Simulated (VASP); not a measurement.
A run of VASP 6.6.1 is set up as follows.

Contents of INCAR:

```
ALGO = Fast ; EDIFF = 1E-6
ENCUT = 520 ; GGA = PE
ISIF = 2 ; ISMEAR = 0
LASPH = True ; LCHARG = False
LREAL = False ; LWAVE = False
NBANDS = 52 ; NELM = 100
PREC = Accurate ; SIGMA = 0.1
```

File KPOINTS:

```
k-points
0
Gamma
  8 8 8
```

POSCAR

```
BiMo2
1.0
    0.0000000000      3.8779942072      3.8779942072
    3.8779942072      0.0000000000      3.8779942072
    3.8779942072      3.8779942072      0.0000000000
Bi Mo
2 4
Direct
    0.5000000000      0.5000000000      0.5000000000
    0.7500000000      0.7500000000      0.7500000000
    0.1250000000      0.1250000000      0.1250000000
    0.6250000000      0.1250000000      0.1250000000
    0.1250000000      0.1250000000      0.6250000000
    0.1250000000      0.6250000000      0.1250000000
```

Potentials or basis: VASP PAW PBE potentials, release 64 (Bi_d, Mo_sv).

Command:

```console
$ cat potpaw_PBE.64/Bi_d/POTCAR potpaw_PBE.64/Mo_sv/POTCAR > POTCAR
$ mpirun -np 1 vasp_std > vasp.out
```

Estimate the pressure.

0.2 GPa.

Predict the band gap on the k mesh.

zero (bands 43 and 44 overlap by 1.73 eV).

Caveat: spin-orbit coupling is left out, which moves the levels of the heavy elements.

The PBE single point behind this (6 atoms in its input) took 6.9 min of wall time on one MPI rank of Intel Xeon Platinum 8259CL (Skylake/Cascade Lake). The host was shared with other jobs.
